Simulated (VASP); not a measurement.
A run of VASP 6.6.1 is set up as follows.

INCAR

```
PREC = Accurate
ENCUT = 520
EDIFF = 1E-7
ISMEAR = -1
SIGMA = 0.05
LREAL = F
LASPH = T
NELM = 100
ALGO = Normal
ISIF = 2
LWAVE = F
LCHARG = F
GGA = PS
NBANDS = 76
```

KPOINTS

```
Automatic mesh
0
Gamma
  1 1 1
  0.5 0.5 0.5
```

Contents of POSCAR:

```
AlGe4As
1.0
    2.8370490000     -2.8370490000      0.0000000000
    0.0000000000      0.0000000000      5.6740990000
   -8.5137620000     -8.5137620000      0.0000000000
Al Ge As
2 8 2
Direct
    0.0008020000      0.9946650000      0.6678840000
    0.5057050000      0.5210950000      0.8314600000
    0.9813830000      0.9967840000      0.9987660000
    0.0138180000      0.2520170000      0.4954810000
    0.0058270000      0.0013740000      0.3390060000
    0.9936900000      0.2502870000      0.1633030000
    0.5098160000      0.4952210000      0.5034030000
    0.5163810000      0.7715890000      0.3302590000
    0.5006230000      0.4940570000      0.1670350000
    0.4688020000      0.7601580000      0.9992390000
    0.0082320000      0.2515320000      0.8412160000
    0.5033260000      0.7373560000      0.6732390000
```

Potentials or basis: VASP PAW PBE potentials, release 64 (Al, Ge_d, As).

Run with:

```sh
$ cat potpaw_PBE.64/Al/POTCAR potpaw_PBE.64/Ge_d/POTCAR potpaw_PBE.64/As/POTCAR > POTCAR
$ mpirun -np 1 vasp_std > vasp.out
```

(1) What does it give for the largest force?

(2) What does it give for the pressure?

## Answers

(1) 2.798 eV/Å.

(2) -6.3 GPa.

Caveat: the k points lie up to 1.57 Å⁻¹ apart, too coarse for converged energies, forces and pressures; the PAW data sets were made with another functional, which shifts forces and pressure a little.

Run time: a run of the PBEsol single point behind this (12 atoms in its input) took 52 s of wall time on one MPI rank of Intel Xeon Platinum 8259CL (Skylake/Cascade Lake). The host was shared with other jobs, which can slow a run.
